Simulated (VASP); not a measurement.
# GaSb (F-43m) in VASP: single point with HSE06

Aim: the single point of GaSb with HSE06.

Program: VASP 6.6.1. These are calculated values, not measurements. Logs are shortened: lines on timing, memory, paths and dates and some standing lists are left out, and cuts for length are marked.

## 1. The cell of the first run

The structure is cubic, space group F-43m (No. 216). Conventional cell: a = 6.132 Å, b = 6.132 Å, c = 6.132 Å, α = 90.00°, β = 90.00°, γ = 90.00°. Ga (site symmetry -43m) has 4 Sb at 2.66 Å within 3.5 Å. Within 3.5 Å of Sb (site symmetry -43m) lie 4 Ga at 2.66 Å.

## 2. Single point, HSE06, non-collinear spin, zero start, spin-orbit coupling

POSCAR reads:

```
GaSb
1.0
    0.0000000000      3.0658788003      3.0658788003
    3.0658788003      0.0000000000      3.0658788003
    3.0658788003      3.0658788003      0.0000000000
Ga Sb
1 1
Direct
    0.0000000000      0.0000000000      0.0000000000
    0.2500000000      0.2500000000      0.2500000000
```

INCAR.step1 reads:

```
SYSTEM = GaSb
PREC = Accurate
ENCUT = 520
EDIFF = 1E-5
ISMEAR = -1
SIGMA = 0.02
LREAL = .False.
LASPH = .True.
NELM = 150
ALGO = Normal
ISIF = 2
LWAVE = .True.
LCHARG = .False.
MAGMOM = 0 0 0 0 0 0
LORBIT = 11
LSORBIT = .True.
GGA_COMPAT = .False.
LORBMOM = .True.
GGA = PE
NBANDS = 30
```

INCAR.step2 reads:

```
SYSTEM = GaSb
PREC = Accurate
ENCUT = 520
EDIFF = 1E-7
ISMEAR = -1
SIGMA = 0.02
LREAL = .False.
LASPH = .True.
NELM = 150
ALGO = Normal
ISIF = 2
LWAVE = .False.
LCHARG = .False.
MAGMOM = 0 0 0 0 0 0
LORBIT = 11
LSORBIT = .True.
GGA_COMPAT = .False.
LORBMOM = .True.
GGA = PE
LHFCALC = .True.
HFSCREEN = 0.2079
PRECFOCK = Normal
ISTART = 1
NBANDS = 30
```

KPOINTS reads:

```
regular mesh
0
Gamma
  4 4 4
  0 0 0
```

Potentials or basis: VASP PAW PBE potentials, release 64 (Ga_d, Sb).

Run with:

```console
$ cat potpaw_PBE.64/Ga_d/POTCAR potpaw_PBE.64/Sb/POTCAR > POTCAR
$ cp INCAR.step1 INCAR
$ mpirun -np 1 vasp_ncl > vasp.out
$ cp INCAR.step2 INCAR
$ mpirun -np 1 vasp_ncl > vasp.out
```

OUTCAR:

```text
SYSTEM = GaSb
   PREC = Accurate
   ENCUT = 520
   EDIFF = 1E-7
   ISMEAR = -1
   LREAL = .False.
   LASPH = .True.
   NELM = 150
   ISIF = 2
   LORBIT = 11
   LSORBIT = .True.
   GGA = PE
   LHFCALC = .True.
   HFSCREEN = 0.2079
   PRECFOCK = Normal
   ISTART = 1

 ion  position               nearest neighbor table
   1  0.000  0.000  0.000-   2 2.66   2 2.66   2 2.66   2 2.66
   2  0.250  0.250  0.250-   1 2.66   1 2.66   1 2.66   1 2.66

  LATTYP: Found a face centered cubic cell.
 ALAT       =     6.1317576006

  Lattice vectors:

 A1 = (   0.0000000000,   3.0658788003,   3.0658788003)
 A2 = (   3.0658788003,   0.0000000000,   3.0658788003)
 A3 = (   3.0658788003,   3.0658788003,   0.0000000000)

Analysis of symmetry for initial positions (statically):
=====================================================================
 Subroutine PRICEL returns:
 Original cell was already a primitive cell.

 Routine SETGRP: Setting up the symmetry group for a
 face centered cubic supercell.

 Subroutine GETGRP returns: Found 24 space group operations
 (whereof 24 operations were pure point group operations)
 out of a pool of 48 trial point group operations.

The static configuration has the point symmetry T_d .

Analysis of symmetry for dynamics (positions and initial velocities):
=====================================================================
 Subroutine PRICEL returns:
 Original cell was already a primitive cell.

 Routine SETGRP: Setting up the symmetry group for a
 face centered cubic supercell.

 Subroutine GETGRP returns: Found 24 space group operations
 (whereof 24 operations were pure point group operations)
 out of a pool of 48 trial point group operations.

The dynamic configuration has the point symmetry T_d .

Analysis of structural, dynamic, and magnetic symmetry:
=====================================================================
 Subroutine PRICEL returns:
 Original cell was already a primitive cell.

 Routine SETGRP: Setting up the symmetry group for a
 face centered cubic supercell.

 Subroutine GETGRP returns: Found 24 space group operations
 (whereof 24 operations were pure point group operations)
 out of a pool of 48 trial point group operations.

The overall configuration has the point symmetry T_d .

 Subroutine INISYM returns: Found 24 space group operations
 (whereof 24 operations are pure point group operations),
 and found     1 'primitive' translations

----------------------------------------------------------------------------------------

                                     Primitive cell

  volume of cell :      57.6361

  direct lattice vectors                    reciprocal lattice vectors
     0.000000000  3.065878800  3.065878800    -0.163085377  0.163085377  0.163085377
     3.065878800  0.000000000  3.065878800     0.163085377 -0.163085377  0.163085377
     3.065878800  3.065878800  0.000000000     0.163085377  0.163085377 -0.163085377

  length of vectors
     4.335807380  4.335807380  4.335807380     0.282472159  0.282472159  0.282472159

  position of ions in fractional coordinates (direct lattice)
     0.000000000  0.000000000  0.000000000
     0.250000000  0.250000000  0.250000000

  ion indices of the primitive-cell ions
   primitive index   ion index
                 1           1
                 2           2

----------------------------------------------------------------------------------------

 KPOINTS: regular mesh

Automatic generation of k-mesh.
 Grid dimensions read from file:
 generate k-points for:    4    4    4

 Generating k-lattice:

  Cartesian coordinates                     Fractional coordinates (reciprocal lattice)
    -0.040771344  0.040771344  0.040771344     0.250000000  0.000000000  0.000000000
     0.040771344 -0.040771344  0.040771344     0.000000000  0.250000000  0.000000000
     0.040771344  0.040771344 -0.040771344     0.000000000  0.000000000  0.250000000

[... 88 lines left out ...]

 number of electron      17.9999989 magnetization      -0.0000000     -0.0000000     -0.0000000

 Free energy of the ion-electron system (eV)
  ---------------------------------------------------
  ext. energy  EPLUGINS =         0.00000000
  ---------------------------------------------------
  free energy    TOTEN  =        -8.84336357 eV

  energy without entropy =       -8.84336357  energy(sigma->0) =       -8.84336357

 E-fermi :   4.9525     XC(G=0):  -7.5358

 val. band max:        4.6337367380   @ k =   0.0000   0.0000   0.0000
 cond. band min:       5.2573151127   @ k =   0.0000   0.0000   0.0000
 fundamental gap:      0.6235783747
 Fermi energy:         4.9525157693

 k-point     1 :       0.0000    0.0000    0.0000
  band No.  band energies     occupation
      1     -13.5052      1.00000
      2     -13.5052      1.00000
      3     -13.5052      1.00000
      4     -13.5052      1.00000
      5     -13.0668      1.00000
      6     -13.0668      1.00000
[... 319 lines left out ...]
     29      15.5392      0.00000
     30      15.6457      0.00000

------------------------ aborting loop because EDIFF is reached ----------------------------------------

  FORCE on cell =-STRESS in cart. coord.  units (eV):
  Direction    XX          YY          ZZ          XY          YZ          ZX
  --------------------------------------------------------------------------------------
  -------------------------------------------------------------------------------------
  Total       -0.0270511     -0.0270511     -0.0270511      0.0000000      0.0000000     -0.0000000
  in kB       -0.7519711     -0.7519711     -0.7519711      0.0000000      0.0000000     -0.0000000
  external PRESSURE =      -0.7519711 kB  Pullay stress =       0.0000000 kB

 VOLUME and BASIS-vectors are now :
 -----------------------------------------------------------------------------
  energy-cutoff  :      520.00
  volume of cell :       57.64
      direct lattice vectors                 reciprocal lattice vectors
     0.000000000  3.065878800  3.065878800    -0.163085377  0.163085377  0.163085377
     3.065878800  0.000000000  3.065878800     0.163085377 -0.163085377  0.163085377
     3.065878800  3.065878800  0.000000000     0.163085377  0.163085377 -0.163085377

 POSITION                                       TOTAL-FORCE (eV/Angst)
 -----------------------------------------------------------------------------------
      0.00000      0.00000      0.00000         0.000000     -0.000000     -0.000000
      1.53294      1.53294      1.53294        -0.000000      0.000000      0.000000
 -----------------------------------------------------------------------------------
    total drift:                               -0.000002     -0.000000     -0.000002

  FREE ENERGIE OF THE ION-ELECTRON SYSTEM (eV)
  ---------------------------------------------------
  free  energy   TOTEN  =        -8.8433635725 eV

  energy  without entropy=       -8.8433635675  energy(sigma->0) =       -8.84336357

 orbital moment (x)

 # of ion     p       d       tot
 ----------------------------------------
  1         0.000   0.000   0.000
  2        -0.000   0.000  -0.000
 ----------------------------------------
           -0.000   0.000  -0.000

 orbital moment (y)

 # of ion     p       d       tot
 ----------------------------------------
  1         0.000   0.000   0.000
  2        -0.000   0.000  -0.000
 ----------------------------------------
           -0.000   0.000   0.000

 orbital moment (z)

 # of ion     p       d       tot
 ----------------------------------------
  1         0.000   0.000   0.000
  2        -0.000   0.000   0.000
 ----------------------------------------
            0.000   0.000   0.000

 Spin-Orbit-Coupling matrix elements

 Ion:    1  E_soc:     -0.0102896
 l=   1
     0.0000000    -0.0009806    -0.0009806
    -0.0009806     0.0000000    -0.0009806
    -0.0009806    -0.0009806     0.0000000
 l=   2
     0.0000000    -0.0001423     0.0000000    -0.0001423    -0.0005921
    -0.0001423     0.0000000    -0.0004440    -0.0001423    -0.0001480
     0.0000000    -0.0004440     0.0000000    -0.0004440     0.0000000
    -0.0001423    -0.0001423    -0.0004440     0.0000000    -0.0001480
    -0.0005921    -0.0001480     0.0000000    -0.0001480     0.0000000
 l=   3
     0.0000000     0.0000000     0.0000000     0.0000000     0.0000000     0.0000000     0.0000000
     0.0000000     0.0000000     0.0000000     0.0000000     0.0000000     0.0000000     0.0000000
     0.0000000     0.0000000     0.0000000     0.0000000     0.0000000     0.0000000     0.0000000
     0.0000000     0.0000000     0.0000000     0.0000000     0.0000000     0.0000000     0.0000000
     0.0000000     0.0000000     0.0000000     0.0000000     0.0000000     0.0000000     0.0000000
     0.0000000     0.0000000     0.0000000     0.0000000     0.0000000     0.0000000     0.0000000
     0.0000000     0.0000000     0.0000000     0.0000000     0.0000000     0.0000000     0.0000000

 Ion:    2  E_soc:     -0.1145071
 l=   1
     0.0000000    -0.0189191    -0.0189191
    -0.0189191     0.0000000    -0.0189191
    -0.0189191    -0.0189191     0.0000000
 l=   2
     0.0000000    -0.0000761     0.0000000    -0.0000761    -0.0000893
    -0.0000761     0.0000000    -0.0000670    -0.0000761    -0.0000223
     0.0000000    -0.0000670     0.0000000    -0.0000670     0.0000000
    -0.0000761    -0.0000761    -0.0000670     0.0000000    -0.0000223
    -0.0000893    -0.0000223     0.0000000    -0.0000223     0.0000000
 l=   3
     0.0000000     0.0000000     0.0000000     0.0000000     0.0000000     0.0000000     0.0000000
     0.0000000     0.0000000     0.0000000     0.0000000     0.0000000     0.0000000     0.0000000
     0.0000000     0.0000000     0.0000000     0.0000000     0.0000000     0.0000000     0.0000000
     0.0000000     0.0000000     0.0000000     0.0000000     0.0000000     0.0000000     0.0000000
     0.0000000     0.0000000     0.0000000     0.0000000     0.0000000     0.0000000     0.0000000
     0.0000000     0.0000000     0.0000000     0.0000000     0.0000000     0.0000000     0.0000000
     0.0000000     0.0000000     0.0000000     0.0000000     0.0000000     0.0000000     0.0000000

 total charge

# of ion       s       p       d       tot
------------------------------------------
    1        0.845   0.767   9.978  11.590
    2        1.125   1.577   0.028   2.730
--------------------------------------------------
tot          1.969   2.344  10.007  14.320

 magnetization (x)

# of ion       s       p       d       tot
------------------------------------------
    1       -0.000  -0.000  -0.000  -0.000
    2       -0.000  -0.000  -0.000  -0.000
--------------------------------------------------
tot         -0.000  -0.000  -0.000  -0.000

 magnetization (y)

# of ion       s       p       d       tot
------------------------------------------
    1       -0.000  -0.000   0.000  -0.000
    2        0.000  -0.000  -0.000  -0.000
--------------------------------------------------
tot         -0.000  -0.000  -0.000  -0.000

 magnetization (z)

# of ion       s       p       d       tot
------------------------------------------
    1        0.000  -0.000  -0.000   0.000
    2        0.000  -0.000  -0.000  -0.000
--------------------------------------------------
tot          0.000  -0.000  -0.000  -0.000
```

It took 74 min on 1 thread of Intel Xeon 6975P-C (Granite Rapids), shared host; peak memory 0.46 GiB.

What came out:

| Property | Result |
| --- | --- |
| Free energy | -8.8434 eV |
| Pressure | -0.1 GPa |
| Net moment | 0.00 μB per cell |
| Valence electrons inside the program's atomic spheres | Ga 11.59; Sb 2.73 |

Moments on the atoms (μB; x, y, z):
```
Ga  0.00 0.00 0.00
Sb  0.00 0.00 0.00
```

Caveat: the k points lie up to 0.44 Å⁻¹ apart; the PAW data sets were made with another functional, which shifts forces and pressure a little.
